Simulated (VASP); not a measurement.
A run of VASP 6.6.1:

Contents of INCAR:

```
ALGO     = Normal         # electronic algorithm
EDIFF    = 1E-6           # SCF threshold, eV
ENCUT    = 520            # plane-wave cutoff, eV
GGA      = PE             # functional
GGA_COMPAT= F            
ISIF     = 2              # what is computed and relaxed
ISMEAR   = 0              # smearing method
ISPIN    = 2              # spin polarisation
LASPH    = T              # aspherical terms in the spheres
LCHARG   = F              # write CHGCAR
LORBIT   = 11             # projections on sites
LREAL    = F              # projectors in reciprocal space
LWAVE    = F              # write WAVECAR
MAGMOM   = 0 0 0 0.07 0 0 0 0.01 0 0 0 0.04 0 0 0.02 0 0.02 0 0 0.02 0.05 0 0.06 # initial moments
NBANDS   = 82             # bands
NELM     = 200            # most SCF steps
NUPDOWN  = 1.0            # fixed moment
PREC     = Accurate       # precision mode
SIGMA    = 0.01           # smearing width, eV
```

The input KPOINTS:

```
Automatic mesh
0
Gamma
  1 1 1
  0.25 0.25 0.25
```

The input POSCAR:

```
AlSi7O15
1.0
    0.0000000000      5.0813926900      7.0944098900
    5.0813926900      0.0000000000      7.0944098900
    5.0813926900      5.0813926900      0.0000000000
Si Al O
7 1 15
Direct
    0.2466389574      0.2542296407      0.4632997282
    0.7365637188      0.7588386134      0.9601502830
    0.0784297449      0.6621081117      0.1239992404
    0.5893599686      0.1719106551      0.6082017706
    0.4192032027      0.8366731223      0.3753237626
    0.9270370881      0.3253225557      0.8865405051
    0.0190408742     -0.0040456803      0.2862612355
    0.5209606460      0.4918266238      0.7867633925
    0.0948420412      0.2325038106      0.6795899821
    0.5452307826      0.7732800449      0.1468541765
    1.0328764572      0.8244495142      0.2312439595
    0.3955317444      0.2870057605      0.5033843693
    0.8728406183      0.7790873497      1.0349132835
    0.1933354623      0.8844399431      0.4182055047
    0.7223283431      0.3451335929      0.9126627652
    0.0446807410      0.1564907758      0.0811052561
    0.5462449203      0.6433031639      0.5501555555
    0.3900192079      0.0442221258      0.3710045666
    0.8746600665      0.5480732950      0.8717327815
    0.2786679009      0.5911903603      0.9374501746
    0.7913029681      0.1378314085      0.4320092340
    0.1059233430      0.4591888391      0.3020029541
    0.6323327682      0.9598254857      0.7715033453
```

Potentials or basis: VASP PAW PBE potentials, release 64 (Si, Al, O).

Run with:

```bash
$ cat potpaw_PBE.64/Si/POTCAR potpaw_PBE.64/Al/POTCAR potpaw_PBE.64/O/POTCAR > POTCAR
$ mpirun -np 1 vasp_std > vasp.out
```

Hardware: 1 thread of Intel Xeon 8481C, with other jobs on the host.

**Question.** How long does it take, and how much memory?

**Answer.** Run time: 9.9 min on 1 thread of Intel Xeon 8481C, with other jobs on the host, peak memory 0.86 GiB. Counts: scf iterations 17, k points 4.
